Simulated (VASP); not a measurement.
# Ta4C3 (P4mm) in VASP: notebook, part 2 of 2

VASP 6.6.1. Earlier steps stand in the parts before.

## Step 3: Single point, PBEsol (atoms displaced along a vibrational mode)

Contents of INCAR:

```
PREC     = Accurate       # precision mode
ENCUT    = 520            # plane-wave cutoff, eV
EDIFF    = 1E-6           # SCF threshold, eV
ISMEAR   = 0              # smearing method
SIGMA    = 0.15           # smearing width, eV
LREAL    = F              # projectors in reciprocal space
LASPH    = T              # aspherical terms in the spheres
NELM     = 100            # most SCF steps
ALGO     = Normal         # electronic algorithm
ISIF     = 2              # what is computed and relaxed
LWAVE    = F              # write WAVECAR
LCHARG   = T              # write CHGCAR
GGA      = PS             # functional
LELF     = T              # ELF
LVHAR    = T            
NBANDS   = 37             # bands
```

Contents of KPOINTS:

```
regular mesh
0
Gamma
  10 10 10
```

Contents of POSCAR:

```
Ta4C3
1.0
    4.4026022057      0.0000000000      0.0000000000
    0.0000000000      4.4026022057      0.0000000000
    0.0000000000      0.0000000000      4.4026022057
Ta C
4 3
Direct
   -0.0034070759      0.5000000000      0.5000000000
    0.5008969404      0.0000000000      0.5000000000
    0.5008969404      0.5000000000      0.0000000000
    0.0014639099      0.0000000000      0.0000000000
    0.5006535839      0.0000000000      0.0000000000
    0.0007977129      0.5000000000      0.0000000000
    0.0007977129      0.0000000000      0.5000000000
```

Potentials or basis: VASP PAW PBE potentials, release 64 (Ta_pv, C).

The run is started by

```
$ cat potpaw_PBE.64/Ta_pv/POTCAR potpaw_PBE.64/C/POTCAR > POTCAR
$ mpirun -np 1 vasp_std > vasp.out
```

OUTCAR:

```text
PREC = Accurate
   ENCUT = 520
   EDIFF = 1E-6
   ISMEAR = 0
   LREAL = F
   LASPH = T
   NELM = 100
   ISIF = 2
   GGA = PS

 ion  position               nearest neighbor table
   1  0.997  0.500  0.500-   6 2.20   7 2.20   6 2.20   7 2.20   3 3.10   2 3.10   2 3.10   3 3.10
                             4 3.11   4 3.11   4 3.11   4 3.11   2 3.13   3 3.13   3 3.13   2 3.13
   2  0.501  0.000  0.500-   7 2.20   5 2.20   5 2.20   7 2.20   1 3.10   1 3.10   4 3.11   4 3.11
                             3 3.11   3 3.11   3 3.11   3 3.11   4 3.11   4 3.11   1 3.13   1 3.13
   3  0.501  0.500  0.000-   6 2.20   5 2.20   5 2.20   6 2.20   1 3.10   1 3.10   4 3.11   4 3.11
                             2 3.11   2 3.11   2 3.11   2 3.11   4 3.11   4 3.11   1 3.13   1 3.13
   4  0.001  0.000  0.000-   5 2.20   6 2.20   7 2.20   7 2.20   6 2.20   5 2.20   3 3.11   3 3.11
                             2 3.11   2 3.11   1 3.11   1 3.11   1 3.11   1 3.11   3 3.11   2 3.11
   5  0.501  0.000  0.000-   4 2.20   3 2.20   2 2.20   2 2.20   3 2.20   4 2.20
   6  0.001  0.500  0.000-   3 2.20   4 2.20   4 2.20   1 2.20   1 2.20   3 2.20
   7  0.001  0.000  0.500-   2 2.20   4 2.20   4 2.20   1 2.20   1 2.20   2 2.20

  LATTYP: Found a simple cubic cell.
 ALAT       =     4.4026022057

  Lattice vectors:

 A1 = (   4.4026022057,   0.0000000000,   0.0000000000)
 A2 = (   0.0000000000,   4.4026022057,   0.0000000000)
 A3 = (   0.0000000000,   0.0000000000,   4.4026022057)

Analysis of symmetry for initial positions (statically):
=====================================================================
 Subroutine PRICEL returns:
 Original cell was already a primitive cell.

 Routine SETGRP: Setting up the symmetry group for a
 simple cubic supercell.

 Subroutine GETGRP returns: Found  8 space group operations
 (whereof  8 operations were pure point group operations)
 out of a pool of 48 trial point group operations.

The static configuration has the point symmetry C_4v.

Analysis of symmetry for dynamics (positions and initial velocities):
=====================================================================
 Subroutine PRICEL returns:
 Original cell was already a primitive cell.

 Routine SETGRP: Setting up the symmetry group for a
 simple cubic supercell.

 Subroutine GETGRP returns: Found  8 space group operations
 (whereof  8 operations were pure point group operations)
 out of a pool of 48 trial point group operations.

The dynamic configuration has the point symmetry C_4v.

 Subroutine INISYM returns: Found  8 space group operations
 (whereof  8 operations are pure point group operations),
 and found     1 'primitive' translations

----------------------------------------------------------------------------------------

                                     Primitive cell

  volume of cell :      85.3352

  direct lattice vectors                    reciprocal lattice vectors
     4.402602206  0.000000000  0.000000000     0.227138395  0.000000000  0.000000000
     0.000000000  4.402602206  0.000000000     0.000000000  0.227138395  0.000000000
     0.000000000  0.000000000  4.402602206     0.000000000  0.000000000  0.227138395

  length of vectors
     4.402602206  4.402602206  4.402602206     0.227138395  0.227138395  0.227138395

  position of ions in fractional coordinates (direct lattice)
     0.996592924  0.500000000  0.500000000
[... 68 lines left out ...]
  0.000000  0.500000  0.100000      4.000000
 [... further k-points ...]
   k-points           NKPTS =    126   k-points in BZ     NKDIM =    126   number of bands    NBANDS=     37
   number of dos      NEDOS =    301   number of ions     NIONS =      7
   total plane-waves  NPLWV =  46656
   dimension x,y,z NGX =    36 NGY =   36 NGZ =   36
   dimension x,y,z NGXF=    72 NGYF=   72 NGZF=   72
   ions per type =               4   3
   NGX,Y,Z   is equivalent  to a cutoff of  13.59, 13.59, 13.59 a.u.
   NGXF,Y,Z  is equivalent  to a cutoff of  27.19, 27.19, 27.19 a.u.
 SYSTEM =  unknown system
   PREC   = accura    normal or accurate (medium, high low for compatibility)
   ISTART =      0    job   : 0-new  1-cont  2-samecut
   ICHARG =      2    charge: 1-file 2-atom 10-const
   ISPIN  =      1    spin polarized calculation?
   LNONCOLLINEAR =      F non collinear calculations
   LSORBIT =      F    spin-orbit coupling
   LASPH  =      T    aspherical Exc in radial PAW
   ENCUT  =  520.0 eV  38.22 Ry    6.18 a.u.   8.19  8.19  8.19*2*pi/ulx,y,z
   NELM   =    100;   NELMIN=  2; NELMDL= -5     # of ELM steps
   EDIFF  = 0.1E-05   stopping-criterion for ELM
   LREAL  =      F    real-space projection
   EDIFFG = 0.1E-04   stopping-criterion for IOM
   NSW    =      0    number of steps for IOM
   IBRION =     -1    ionic relax: 0-MD 1-quasi-New 2-CG
   NFREE  =      0    steps in history (QN), initial steepest desc. (CG)
   ISIF   =      2    stress and relaxation
   ISYM   =      2    0-nonsym 1-usesym 2-fastsym
   POTIM  = 0.5000    time-step for ionic-motion
   TEBEG  =    0.0;   TEEND  =   0.0 temperature during run
   PSTRESS=    0.0 pullay stress
   NELECT =      56.0000    total number of electrons
   NUPDOWN=      -1.0000    fix difference up-down
   EMIN   =  10.00;   EMAX   =-10.00  energy-range for DOS
   EFERMI =   0.00;   METHOD = LEGACY
   ISMEAR =     0;   SIGMA  =   0.15  broadening in eV -4-tet -1-fermi 0-gaus
   EFERMI_NEDOS =   21; number of points for ismear=-14 and -15
   IALGO  =     38    algorithm
   IMIX   =      4    mixing-type and parameters
     AMIX     =   0.40;   BMIX     =  1.00
     AMIX_MAG =   1.60;   BMIX_MAG =  1.00
  volume/ion in A,a.u.               =      12.19        82.27
  Fermi-wavevector in a.u.,A,eV,Ry     =   1.422639  2.688398 27.536857  2.023902
  Thomas-Fermi vector in A             =   2.543321
   LORBIT       =      0    0 simple, 1 ext, 2 COOP (PROOUT), +10 PAW based schemes
   GGA     = PS    functional components
   LHFCALC =     F    Hartree Fock is set to
   AEXX    =    0.0000 exact exchange contribution
   IVDW    =     0    specifies the selected vdW correction
   LEPSILON=     F    determine dielectric tensor
   LRPA    =     F    only Hartree local field effects (RPA)
 non-spin polarized calculation
 Gauss-broadening in eV      SIGMA  =   0.15
  energy-cutoff  :      520.00
  volume of cell :       85.34
 maximum number of plane-waves:      2325
 NGX is ok and might be reduce to    36

 number of electron      56.0000017 magnetization

 Free energy of the ion-electron system (eV)
  ---------------------------------------------------
  ext. energy  EPLUGINS =         0.00000000
  ---------------------------------------------------
  free energy    TOTEN  =       -82.77773207 eV

  energy without entropy =      -82.73477319  energy(sigma->0) =      -82.75625263

 E-fermi :   7.1966     XC(G=0): -13.1100

 val. band max:        7.1884890965   @ k =   0.3000   0.1000   0.4000
 cond. band min:       7.1968552116   @ k =   0.0000   0.1000   0.0000
 fundamental gap:      0.0083661151
 Fermi energy:         7.1966249788

 k-point     1 :       0.0000    0.0000    0.0000
  band No.  band energies     occupation
      1     -28.0500      2.00000
      2     -28.0499      2.00000
      3     -28.0499      2.00000
      4     -27.3848      2.00000
      5     -27.3848      2.00000
      6     -27.3848      2.00000
[... 949 lines left out ...]
     36      10.5562      0.00000
     37      11.2479      0.00000

 [... further k-points ...]

------------------------ aborting loop because EDIFF is reached ----------------------------------------

  FORCE on cell =-STRESS in cart. coord.  units (eV):
  Direction    XX          YY          ZZ          XY          YZ          ZX
  --------------------------------------------------------------------------------------
  -------------------------------------------------------------------------------------
  Total        0.3857868      0.3898708      0.3898708      0.0000000      0.0000000     -0.0000000
  in kB        7.2431849      7.3198629      7.3198629      0.0000000      0.0000000     -0.0000000
  external PRESSURE =       7.2943036 kB  Pullay stress =       0.0000000 kB

 VOLUME and BASIS-vectors are now :
 -----------------------------------------------------------------------------
  energy-cutoff  :      520.00
  volume of cell :       85.34
      direct lattice vectors                 reciprocal lattice vectors
     4.402602206  0.000000000  0.000000000     0.227138395  0.000000000  0.000000000
     0.000000000  4.402602206  0.000000000     0.000000000  0.227138395  0.000000000
     0.000000000  0.000000000  4.402602206     0.000000000  0.000000000  0.227138395

 POSITION                                       TOTAL-FORCE (eV/Angst)
 -----------------------------------------------------------------------------------
      4.38760      2.20130      2.20130         0.121135      0.000000     -0.000000
      2.20525      0.00000      2.20130        -0.032129     -0.000000     -0.000000
      2.20525      2.20130      0.00000        -0.032129      0.000000      0.000000
      0.00645      0.00000      0.00000        -0.052583     -0.000000      0.000000
      2.20418      0.00000      0.00000        -0.000863      0.000000      0.000000
      0.00351      2.20130      0.00000        -0.001715      0.000000      0.000000
      0.00351      0.00000      2.20130        -0.001715      0.000000     -0.000000
 -----------------------------------------------------------------------------------
    total drift:                               -0.000218      0.000000     -0.000000

  FREE ENERGIE OF THE ION-ELECTRON SYSTEM (eV)
  ---------------------------------------------------
  free  energy   TOTEN  =       -82.7777320677 eV

  energy  without entropy=      -82.7347731948  energy(sigma->0) =      -82.75625263
```

Wall time 5.7 min (1 thread of Intel Xeon Platinum 8488C (Sapphire Rapids), shared host); peak memory 0.41 GiB.

What came out:

* Free energy: -82.7777 eV
* Pressure: 0.7 GPa
* Largest force: 0.121 eV/Å
* Band gap on the k mesh: zero (bands 28 and 29 overlap by 1.01 eV)

Forces on the atoms (eV/Å):
```
Ta   0.121  0.000  0.000
Ta  -0.032  0.000  0.000
Ta  -0.032  0.000  0.000
Ta  -0.053  0.000  0.000
C   -0.001  0.000  0.000
C   -0.002  0.000  0.000
C   -0.002  0.000  0.000
```

Levels at points of the mesh, in eV from the Fermi level:
| k point | band 24 | band 25 | band 26 | band 27 | band 28 | band 29 | band 30 | band 31 | band 32 | band 33 |
| --- | --- | --- | --- | --- | --- | --- | --- | --- | --- | --- |
| (0.00, 0.00, 0.00) | -1.26 | -1.26 | -0.56 | -0.56 | -0.56 | -0.55 | -0.55 | -0.55 | 1.43 | 1.43 |
| (0.50, 0.00, 0.00) | -2.98 | -2.21 | -1.92 | -1.92 | 0.28 | 0.28 | 0.83 | 2.02 | 2.42 | 2.42 |
| (0.00, 0.50, 0.00) | -2.98 | -2.21 | -1.92 | -1.92 | 0.28 | 0.28 | 0.83 | 2.02 | 2.42 | 2.42 |
| (0.50, 0.50, 0.00) | -4.37 | -1.77 | -1.73 | -0.36 | -0.36 | 1.75 | 1.80 | 1.81 | 2.11 | 3.49 |
| (0.00, 0.50, 0.50) | -4.37 | -1.78 | -1.71 | -0.36 | -0.36 | 1.75 | 1.80 | 1.80 | 2.11 | 3.49 |
| (0.50, 0.50, 0.50) | -5.09 | -1.09 | -1.09 | -1.09 | -0.03 | 3.40 | 3.40 | 3.40 | 3.46 | 3.46 |

Caveat: the cell differs from its parent crystal (atoms displaced along a vibrational mode); the PAW data sets were made with another functional, which shifts forces and pressure a little; spin-orbit coupling is left out, which moves the levels of the heavy elements.
